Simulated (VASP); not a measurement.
ScGa3N2: single point with PBE

The system is ScGa3N2.

```
CELL_PARAMETERS angstrom
2.72382 -5.48525 0.00000
2.72382 5.48525 0.00000
0.00000 0.00000 2.98667
ATOMIC_POSITIONS crystal
Sc 0.50000 0.50000 0.00000
Ga 0.20492 0.79508 0.00000
Ga 0.79508 0.20492 0.00000
Ga 0.00000 0.00000 0.50000
N 0.00000 0.50000 0.50000
N 0.50000 0.00000 0.50000
```

The cell was generated, and may not be a known phase.

```json
{
  "Program": "VASP 6.6.1",
  "Task": "single point",
  "Functional": "PBE",
  "Potentials or basis": "VASP PAW PBE potentials, release 64 (Sc_sv, Ga_d, N)",
  "Cutoff": "600 eV",
  "k mesh": "3 × 3 × 3",
  "Occupations": "gaussian, width 0.15 eV",
  "Spin": "no spin polarisation"
}
```

```
Pressure               : 0.2 GPa
Largest force          : 0.019 eV/Å
Band gap on the k mesh : zero (bands 30 and 31 overlap by 0.55 eV)
```

Forces in eV/Å, atoms in the order of the input:
```
Sc   0.000  0.000  0.000
Ga   0.000  0.019  0.000
Ga   0.000 -0.019  0.000
Ga   0.000  0.000  0.000
N    0.000  0.000  0.000
N    0.000  0.000  0.000
```

Stress tensor (GPa, compression positive):
```
-0.14  0.00  0.00
 0.00  0.31  0.00
 0.00  0.00  0.32
```

Levels at points of the mesh, in eV from the Fermi level:
| k point | band 27 | band 28 | band 29 | band 30 | band 31 | band 32 | band 33 | band 34 |
| --- | --- | --- | --- | --- | --- | --- | --- | --- |
| (0.00, 0.00, 0.00) | -1.18 | -0.82 | -0.74 | -0.15 | 0.72 | 0.93 | 1.50 | 1.74 |

It took 52 s on 1 thread of Intel Xeon 8481C, with other jobs on the host, peak memory 0.25 GiB.

Caveat: the k points lie up to 0.70 Å⁻¹ apart, too coarse for converged energies and pressures of a metal.
